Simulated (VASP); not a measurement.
# TlCl (Pm-3m) in VASP: a series of runs

The runs below take TlCl through single point, relaxation of cell and atoms, with BLYP+D3(BJ), PBE, LDA, PBEsol.

All numbers are computed with VASP 6.6.1; they aren't measurements. Logs are shortened: lines on timing, memory, paths and dates and some standing lists are left out, and cuts for length are marked.

**1. The cell of the first run**

The structure is cubic, space group Pm-3m (No. 221). Conventional cell: a = 4.120 Å, b = 4.120 Å, c = 4.120 Å, α = 90.00°, β = 90.00°, γ = 90.00°. Tl (site symmetry m-3m) has 8 Cl at 3.57 Å and 6 Tl at 4.12 Å within 4.7 Å. Within 4.7 Å of Cl (site symmetry m-3m) lie 8 Tl at 3.57 Å and 6 Cl at 4.12 Å.

**2. Single point, BLYP+D3(BJ)**

INCAR reads:

```
SYSTEM = TlCl
PREC = Accurate
ENCUT = 500
EDIFF = 1E-6
ISMEAR = -1
SIGMA = 0.05
LREAL = .FALSE.
LASPH = .TRUE.
NELM = 120
ALGO = Normal
ISIF = 2
LWAVE = .FALSE.
LCHARG = .FALSE.
GGA = B5
ALDAX = 1.0
AGGAX = 1.0
AGGAC = 1.0
ALDAC = 0.0
IVDW = 12
VDW_S6 = 1.0
VDW_S8 = 2.6996
VDW_A1 = 0.4298
VDW_A2 = 4.2359
NBANDS = 17
GGA_COMPAT = .FALSE.
```

KPOINTS reads:

```
Automatic mesh
0
G
  7 7 7
  0 0 0
```

POSCAR reads:

```
TlCl
1.0
    4.1197710086      0.0000000000      0.0000000000
    0.0000000000      4.1197710086      0.0000000000
    0.0000000000      0.0000000000      4.1197710086
Tl Cl
1 1
Direct
    0.0000000000      0.0000000000      0.0000000000
    0.5000000000      0.5000000000      0.5000000000
```

Potentials or basis: VASP PAW PBE potentials, release 64 (Tl_d, Cl).

On the command line:

```console
$ cat potpaw_PBE.64/Tl_d/POTCAR potpaw_PBE.64/Cl/POTCAR > POTCAR
$ mpirun -np 1 vasp_std > vasp.out
```

OUTCAR:

```text
SYSTEM = TlCl
   PREC = Accurate
   ENCUT = 500
   EDIFF = 1E-6
   ISMEAR = -1
   LREAL = .FALSE.
   LASPH = .TRUE.
   NELM = 120
   ISIF = 2
   GGA = B5
   IVDW = 12
 IVDW          = 12

 ion  position               nearest neighbor table
   1  0.000  0.000  0.000-
   2  0.500  0.500  0.500-

  LATTYP: Found a simple cubic cell.
 ALAT       =     4.1197710086

  Lattice vectors:

 A1 = (   4.1197710086,   0.0000000000,   0.0000000000)
 A2 = (   0.0000000000,   4.1197710086,   0.0000000000)
 A3 = (   0.0000000000,   0.0000000000,   4.1197710086)

Analysis of symmetry for initial positions (statically):
=====================================================================
 Subroutine PRICEL returns:
 Original cell was already a primitive cell.

 Routine SETGRP: Setting up the symmetry group for a
 simple cubic supercell.

 Subroutine GETGRP returns: Found 48 space group operations
 (whereof 48 operations were pure point group operations)
 out of a pool of 48 trial point group operations.

The static configuration has the point symmetry O_h .

Analysis of symmetry for dynamics (positions and initial velocities):
=====================================================================
 Subroutine PRICEL returns:
 Original cell was already a primitive cell.

 Routine SETGRP: Setting up the symmetry group for a
 simple cubic supercell.

 Subroutine GETGRP returns: Found 48 space group operations
 (whereof 48 operations were pure point group operations)
 out of a pool of 48 trial point group operations.

The dynamic configuration has the point symmetry O_h .

 Subroutine INISYM returns: Found 48 space group operations
 (whereof 48 operations are pure point group operations),
 and found     1 'primitive' translations

----------------------------------------------------------------------------------------

                                     Primitive cell

  volume of cell :      69.9229

  direct lattice vectors                    reciprocal lattice vectors
     4.119771009  0.000000000  0.000000000     0.242731938  0.000000000  0.000000000
     0.000000000  4.119771009  0.000000000     0.000000000  0.242731938  0.000000000
     0.000000000  0.000000000  4.119771009     0.000000000  0.000000000  0.242731938

  length of vectors
     4.119771009  4.119771009  4.119771009     0.242731938  0.242731938  0.242731938

  position of ions in fractional coordinates (direct lattice)
     0.000000000  0.000000000  0.000000000
     0.500000000  0.500000000  0.500000000

  ion indices of the primitive-cell ions
   primitive index   ion index
                 1           1
                 2           2

----------------------------------------------------------------------------------------

 KPOINTS: Automatic mesh

Automatic generation of k-mesh.
 Grid dimensions read from file:
 generate k-points for:    7    7    7

 Generating k-lattice:

  Cartesian coordinates                     Fractional coordinates (reciprocal lattice)
     0.034675991  0.000000000  0.000000000     0.142857143  0.000000000  0.000000000
     0.000000000  0.034675991  0.000000000     0.000000000  0.142857143  0.000000000
     0.000000000  0.000000000  0.034675991     0.000000000  0.000000000  0.142857143

  Length of vectors
     0.034675991  0.034675991  0.034675991

  Shift w.r.t. Gamma in fractional coordinates (k-lattice)
     0.000000000  0.000000000  0.000000000

 Subroutine IBZKPT returns following result:
 ===========================================

 Found     20 irreducible k-points:

 Following reciprocal coordinates:
            Coordinates               Weight
  0.000000  0.000000  0.000000      1.000000
  0.142857  0.000000  0.000000      6.000000
  0.285714  0.000000  0.000000      6.000000
  0.428571  0.000000  0.000000      6.000000
  0.142857  0.142857  0.000000     12.000000
  0.285714  0.142857  0.000000     24.000000
[... 12 lines left out ...]
  0.428571  0.428571  0.285714     24.000000
  0.428571  0.428571  0.428571      8.000000
   k-points           NKPTS =     20   k-points in BZ     NKDIM =     20   number of bands    NBANDS=     17
   number of dos      NEDOS =    301   number of ions     NIONS =      2
   total plane-waves  NPLWV =  27000
   dimension x,y,z NGX =    30 NGY =   30 NGZ =   30
   dimension x,y,z NGXF=    60 NGYF=   60 NGZF=   60
   ions per type =               1   1
   NGX,Y,Z   is equivalent  to a cutoff of  12.11, 12.11, 12.11 a.u.
   NGXF,Y,Z  is equivalent  to a cutoff of  24.21, 24.21, 24.21 a.u.
 SYSTEM =  TlCl
   PREC   = accura    normal or accurate (medium, high low for compatibility)
   ISTART =      0    job   : 0-new  1-cont  2-samecut
   ICHARG =      2    charge: 1-file 2-atom 10-const
   ISPIN  =      1    spin polarized calculation?
   LNONCOLLINEAR =      F non collinear calculations
   LSORBIT =      F    spin-orbit coupling
   LASPH  =      T    aspherical Exc in radial PAW
   ENCUT  =  500.0 eV  36.75 Ry    6.06 a.u.   7.51  7.51  7.51*2*pi/ulx,y,z
   NELM   =    120;   NELMIN=  2; NELMDL= -5     # of ELM steps
   EDIFF  = 0.1E-05   stopping-criterion for ELM
   LREAL  =      F    real-space projection
   EDIFFG = 0.1E-04   stopping-criterion for IOM
   NSW    =      0    number of steps for IOM
   IBRION =     -1    ionic relax: 0-MD 1-quasi-New 2-CG
   NFREE  =      0    steps in history (QN), initial steepest desc. (CG)
   ISIF   =      2    stress and relaxation
   ISYM   =      2    0-nonsym 1-usesym 2-fastsym
   POTIM  = 0.5000    time-step for ionic-motion
   TEBEG  =    0.0;   TEEND  =   0.0 temperature during run
   PSTRESS=    0.0 pullay stress
   NELECT =      20.0000    total number of electrons
   NUPDOWN=      -1.0000    fix difference up-down
   EMIN   =  10.00;   EMAX   =-10.00  energy-range for DOS
   EFERMI =   0.00;   METHOD = LEGACY
   ISMEAR =    -1;   SIGMA  =   0.05  broadening in eV -4-tet -1-fermi 0-gaus
   EFERMI_NEDOS =   21; number of points for ismear=-14 and -15
   IALGO  =     38    algorithm
   IMIX   =      4    mixing-type and parameters
     AMIX     =   0.40;   BMIX     =  1.00
     AMIX_MAG =   1.60;   BMIX_MAG =  1.00
  volume/ion in A,a.u.               =      34.96       235.93
  Fermi-wavevector in a.u.,A,eV,Ry     =   1.078645  2.038343 15.830030  1.163474
  Thomas-Fermi vector in A             =   2.214589
   LORBIT       =      0    0 simple, 1 ext, 2 COOP (PROOUT), +10 PAW based schemes
   GGA     = B5    functional components
   LHFCALC =     F    Hartree Fock is set to
   AEXX    =    0.0000 exact exchange contribution
   IVDW    =    12    specifies the selected vdW correction
   LEPSILON=     F    determine dielectric tensor
   LRPA    =     F    only Hartree local field effects (RPA)
 non-spin polarized calculation
  energy-cutoff  :      500.00
  volume of cell :       69.92
 maximum number of plane-waves:      1800
 NGX is ok and might be reduce to    30
   NGX = 15   NGY = 15   NGZ = 15

 number of electron      19.9999992 magnetization

 Free energy of the ion-electron system (eV)
  ---------------------------------------------------
  ext. energy  EPLUGINS =         0.00000000
  ---------------------------------------------------
  free energy    TOTEN  =        -5.42886711 eV

  energy without entropy =       -5.42886711  energy(sigma->0) =       -5.42886711

 E-fermi :   1.9434     XC(G=0):  -7.7472

 val. band max:        0.8598061239   @ k =   0.4286   0.0000   0.0000
 cond. band min:       3.6482691233   @ k =   0.4286   0.0000   0.0000
 fundamental gap:      2.7884629994
 Fermi energy:         1.9434145861

 k-point     1 :       0.0000    0.0000    0.0000
  band No.  band energies     occupation
      1     -11.6964      2.00000
      2      -8.7350      2.00000
      3      -8.7350      2.00000
      4      -8.6034      2.00000
      5      -8.6034      2.00000
      6      -8.6034      2.00000
[... 9 lines left out ...]
     16      11.6180      0.00000
     17      14.8828      0.00000

 k-point     2 :       0.1429    0.0000    0.0000
  band No.  band energies     occupation
      1     -11.6743      2.00000
      2      -8.7339      2.00000
      3      -8.7168      2.00000
      4      -8.6103      2.00000
      5      -8.6103      2.00000
      6      -8.6028      2.00000
[... 9 lines left out ...]
     16      12.5821      0.00000
     17      14.6517      0.00000

 k-point     3 :       0.2857    0.0000    0.0000
  band No.  band energies     occupation
      1     -11.6236      2.00000
      2      -8.7315      2.00000
      3      -8.6763      2.00000
      4      -8.6256      2.00000
      5      -8.6256      2.00000
      6      -8.6014      2.00000
[... 9 lines left out ...]
     16      13.4958      0.00000
     17      14.2846      0.00000

 k-point     4 :       0.4286    0.0000    0.0000
  band No.  band energies     occupation
      1     -11.5819      2.00000
      2      -8.7296      2.00000
      3      -8.6443      2.00000
      4      -8.6378      2.00000
      5      -8.6378      2.00000
      6      -8.6002      2.00000
[... 9 lines left out ...]
     16      13.1230      0.00000
     17      15.0495      0.00000

 k-point     5 :       0.1429    0.1429    0.0000
  band No.  band energies     occupation
      1     -11.6542      2.00000
      2      -8.7245      2.00000
      3      -8.7067      2.00000
      4      -8.6154      2.00000
      5      -8.6102      2.00000
      6      -8.6087      2.00000
[... 9 lines left out ...]
     16      12.6509      0.00000
     17      13.9810      0.00000

 k-point     6 :       0.2857    0.1429    0.0000
  band No.  band energies     occupation
      1     -11.6082      2.00000
      2      -8.7191      2.00000
      3      -8.6686      2.00000
      4      -8.6268      2.00000
      5      -8.6245      2.00000
      6      -8.6076      2.00000
[... 9 lines left out ...]
     16      12.8941      0.00000
     17      13.6686      0.00000

 k-point     7 :       0.4286    0.1429    0.0000
  band No.  band energies     occupation
      1     -11.5705      2.00000
      2      -8.7167      2.00000
      3      -8.6367      2.00000
      4      -8.6363      2.00000
      5      -8.6354      2.00000
      6      -8.6062      2.00000
[... 9 lines left out ...]
     16      13.5491      0.00000
     17      13.8613      0.00000

 k-point     8 :       0.2857    0.2857    0.0000
  band No.  band energies     occupation
      1     -11.5733      2.00000
      2      -8.7022      2.00000
      3      -8.6403      2.00000
      4      -8.6290      2.00000
      5      -8.6230      2.00000
      6      -8.6206      2.00000
[... 9 lines left out ...]
     16      12.9769      0.00000
     17      13.3590      0.00000
[... 123 lines left out ...]
      1     -11.5301      2.00000
      2      -8.6762      2.00000
      3      -8.6484      2.00000
      4      -8.6295      2.00000
      5      -8.6229      2.00000
      6      -8.6092      2.00000
[... 9 lines left out ...]
     16      12.5172      0.00000
     17      13.9363      0.00000

 k-point    16 :       0.4286    0.4286    0.1429
  band No.  band energies     occupation
      1     -11.5074      2.00000
      2      -8.6648      2.00000
      3      -8.6442      2.00000
      4      -8.6395      2.00000
      5      -8.6287      2.00000
      6      -8.5835      2.00000
[... 9 lines left out ...]
     16      12.4491      0.00000
     17      13.6558      0.00000

 k-point    17 :       0.2857    0.2857    0.2857
  band No.  band energies     occupation
      1     -11.5241      2.00000
      2      -8.6485      2.00000
      3      -8.6485      2.00000
      4      -8.6371      2.00000
      5      -8.6371      2.00000
      6      -8.6209      2.00000
[... 9 lines left out ...]
     16      11.9665      0.00000
     17      15.0315      0.00000

 k-point    18 :       0.4286    0.2857    0.2857
  band No.  band energies     occupation
      1     -11.4963      2.00000
      2      -8.6627      2.00000
      3      -8.6473      2.00000
      4      -8.6364      2.00000
      5      -8.6308      2.00000
      6      -8.6022      2.00000
[... 9 lines left out ...]
     16      12.4393      0.00000
     17      15.5500      0.00000

 k-point    19 :       0.4286    0.4286    0.2857
  band No.  band energies     occupation
      1     -11.4688      2.00000
      2      -8.6656      2.00000
      3      -8.6603      2.00000
      4      -8.6468      2.00000
      5      -8.6187      2.00000
      6      -8.5826      2.00000
[... 9 lines left out ...]
     16      12.5378      0.00000
     17      15.9419      0.00000

 k-point    20 :       0.4286    0.4286    0.4286
  band No.  band energies     occupation
      1     -11.4371      2.00000
      2      -8.6768      2.00000
      3      -8.6768      2.00000
      4      -8.6678      2.00000
      5      -8.5818      2.00000
      6      -8.5818      2.00000
[... 9 lines left out ...]
     16      12.6767      0.00000
     17      16.6214      0.00000

------------------------ aborting loop because EDIFF is reached ----------------------------------------

 Edisp (eV)   -1.43648

 E8    (eV) :    -1.0972

  FORCE on cell =-STRESS in cart. coord.  units (eV):
  Direction    XX          YY          ZZ          XY          YZ          ZX
  --------------------------------------------------------------------------------------
  -------------------------------------------------------------------------------------
  Total      -0.03508    -0.03508    -0.03508     0.00000     0.00000    -0.00000
  in kB      -0.80375    -0.80375    -0.80375     0.00000     0.00000    -0.00000
  external pressure =       -0.80 kB  Pullay stress =        0.00 kB

 VOLUME and BASIS-vectors are now :
 -----------------------------------------------------------------------------
  energy-cutoff  :      500.00
  volume of cell :       69.92
      direct lattice vectors                 reciprocal lattice vectors
     4.119771009  0.000000000  0.000000000     0.242731938  0.000000000  0.000000000
     0.000000000  4.119771009  0.000000000     0.000000000  0.242731938  0.000000000
     0.000000000  0.000000000  4.119771009     0.000000000  0.000000000  0.242731938

 POSITION                                       TOTAL-FORCE (eV/Angst)
 -----------------------------------------------------------------------------------
      0.00000      0.00000      0.00000         0.000000      0.000000      0.000000
      2.05989      2.05989      2.05989         0.000000      0.000000      0.000000
 -----------------------------------------------------------------------------------
    total drift:                                0.000000      0.000000     -0.000000

  FREE ENERGIE OF THE ION-ELECTRON SYSTEM (eV)
  ---------------------------------------------------
  free  energy   TOTEN  =        -6.8653458334 eV

  energy  without entropy=       -6.8653458334  energy(sigma->0) =       -6.86534583
```

Run time: 14 s. Hardware: 1 thread of Intel Xeon 6975P-C (Granite Rapids), shared host; peak memory 0.17 GiB.

Results:

| Property | Result |
| --- | --- |
| Free energy | -6.8653 eV |
| Pressure | -0.1 GPa |
| Band gap on the k mesh | 2.79 eV, direct |
| Dispersion energy per atom | -0.718 eV |

Levels at points of the mesh, in eV from the valence-band top:
```tsv
k point	band 6	band 7	band 8	band 9	band 10	band 11	band 12	band 13	band 14	band 15
(0.00, 0.00, 0.00)	-9.46	-4.14	-0.59	-0.59	-0.59	6.96	6.96	6.96	8.47	8.47
```

Caveat: the PAW data sets were made with another functional, which shifts forces and pressure a little; spin-orbit coupling is left out, which moves the levels of the heavy elements.

**3. Relaxation of cell and atoms, PBE**

This run uses another cell than the first one, of 28.18 Å³/atom, 0.806 times its volume.

INCAR reads:

```
SYSTEM = TlCl
PREC = Accurate
ENCUT = 500
EDIFF = 1E-7
ISMEAR = -1
SIGMA = 0.05
LREAL = .FALSE.
LASPH = .TRUE.
NELM = 120
ALGO = Normal
ISIF = 3
LWAVE = .FALSE.
LCHARG = .FALSE.
GGA = PE
IBRION = 2
NSW = 60
EDIFFG = -0.01
GGA_COMPAT = .FALSE.
NELMIN = 4
```

KPOINTS reads:

```
regular mesh
0
G
  7 7 7
  0 0 0
```

POSCAR reads:

```
TlCl
1.0
    3.8340000000      0.0000000000      0.0000000000
    0.0000000000      3.8340000000      0.0000000000
    0.0000000000      0.0000000000      3.8340000000
Tl Cl
1 1
Direct
    0.0000000000      0.0000000000      0.0000000000
    0.5000000000      0.5000000000      0.5000000000
```

Potentials or basis: VASP PAW PBE potentials, release 64 (Tl_d, Cl).

On the command line:

```console
$ cat potpaw_PBE.64/Tl_d/POTCAR potpaw_PBE.64/Cl/POTCAR > POTCAR
$ mpirun -np 1 vasp_std > vasp.out
```

Run time: 16 s. Hardware: 1 thread of Intel Xeon 6975P-C (Granite Rapids), shared host; peak memory 0.16 GiB.

Results (log left out):

| Item | Value |
| --- | --- |
| Free energy | -6.0144 eV |
| Relaxed volume | 29.60 Å³/atom |
| Relaxed cell | a = 3.897 Å, b = 3.897 Å, c = 3.897 Å, α = 90.00°, β = 90.00°, γ = 90.00° |
| Space group after relaxing (to 0.05 Å) | Pm-3m (No. 221) |
| Energy gained by relaxing | 4.9 meV/atom |
| Ionic steps | 3 |
| Pressure after relaxing | 0.0 GPa |
| Band gap on the k mesh | 2.60 eV, direct |

The path:
```csv
step,energy change (eV),largest force (eV/Å),pressure (GPa),volume (Å³)
1,0.0000,0.0000,1.20,56.36
2,-0.0086,0.0000,0.40,58.10
3,-0.0099,0.0000,-0.03,59.20
```

Final structure:
```
Tl Cl
1.0
     3.89733    0.00000    0.00000
     0.00000    3.89733    0.00000
     0.00000    0.00000    3.89733
Tl Cl
1 1
Direct
  0.00000 0.00000 0.00000
  0.50000 0.50000 0.50000
```

Levels at points of the mesh, in eV from the valence-band top:
```tsv
k point	band 8	band 9	band 10	band 11	band 12	band 13
(0.00, 0.00, 0.00)	-1.16	-1.16	-1.16	7.78	7.78	7.78
```

Caveat: spin-orbit coupling is left out, which moves the levels of the heavy elements. Zero-point motion and thermal expansion aren't in these numbers.

[end of part 1 of 2]
